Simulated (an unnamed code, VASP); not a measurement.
Pt: VASP beside the unnamed code

POSCAR

```
Pt
1.0
    0.0000000000      1.9996620368      1.9996620368
    1.9701103811      0.0295516557      1.9701103811
    1.9701103811      1.9701103811      0.0295516557
Pt
1
Direct
    0.0000000000      0.0000000000      0.0000000000
```

Contents of INCAR.step1:

```
SYSTEM = Pt
PREC = Accurate ; ENCUT = 550
ISMEAR = 0 ; SIGMA = 0.15
LREAL = .False. ; LASPH = .True.
NELM = 120 ; NBANDS = 11
GGA = PE ; ALGO = Normal
EDIFF = 1E-5 ; LWAVE = .True.
LCHARG = .False. ; GGA_COMPAT = .False.
```

INCAR.step2

```
SYSTEM = Pt
PREC = Accurate ; ENCUT = 550
EDIFF = 1E-6 ; ISMEAR = 0
SIGMA = 0.15 ; LREAL = .False.
LASPH = .True. ; NELM = 120
ALGO = Normal ; ISIF = 2
LWAVE = .False. ; LCHARG = .True.
METAGGA = R2SCAN ; LMIXTAU = .True.
LELF = .True. ; LVHAR = .True.
NBANDS = 11 ; ISTART = 1
GGA_COMPAT = .False.
```

The input KPOINTS:

```
regular mesh
0
Gamma
  26 26 26
  0 0 0
```

Input for the unnamed code:

```yaml
crystal:
  lattice:
    - [0.0, 1.9996620368, 1.9996620368]
    - [1.9701103811, 0.0295516557, 1.9701103811]
    - [1.9701103811, 1.9701103811, 0.0295516557]
  atoms:
    - { symbol: Pt, position: [0.0, 0.0, 0.0] }
basis:
  ecutwfc: 500
kpoints:
  mp_grid: { grid: [26, 26, 26] }
hamiltonian:
  xc: r2scan
scf:
  occupations: { method: gaussian, width: 0.15 }
output:
  forces: true
  stress: true
  eigenvalues: true
```

Change from the starting cell: strain +0.0300 x Voigt [0, 0, 0, 1, 0, 0], atoms carried along.

Alike in both runs: task single point; functional r2SCAN; k mesh 26 × 26 × 26; occupations gaussian, width 0.15 eV; no spin polarisation.

```csv
,VASP,unnamed code
version,VASP 6.6.1,unnamed code
potentials or method,"VASP PAW PBE potentials, release 64 (Pt)","scalar-relativistic, plane waves, PAW"
plane-wave cutoff (eV),550,500
valence electrons in the cell,10,18
```

The unnamed code gave:

- gap on the k mesh at the Fermi level (eV): none
- pressure (GPa): 0.3
- traceless stress, the component that is largest in VASP (GPa): -1.88

Problem. What did VASP give for the same quantities?

Solution. gap on the k mesh at the Fermi level (eV): none; pressure (GPa): 1.0; traceless stress, the component that is largest in VASP (GPa): -1.97.

VASP's potentials were made for PBE, not for r2SCAN. A gap of «none» marks a metal or a gap that the smearing closes. The functional is the same, so the differences come from potentials, cutoffs and numerics. VASP's potentials hold 10 valence electrons a cell and the unnamed code's 18, so a difference there can come from the potentials and not from the codes.

Neither program's run includes spin-orbit coupling.

Run times:

- unnamed code: 49 s of wall time on 1 thread of an Arm Neoverse V2, started by `dft run input.yaml --threads 1 --pin off --max-ram 2560MiB --backend cpu --events-out ev --progress --plain --runs-dir out`.

Each run was timed once on a shared host, so it is rough. A run may also have computed things that aren't shown. The unnamed code was a development build.
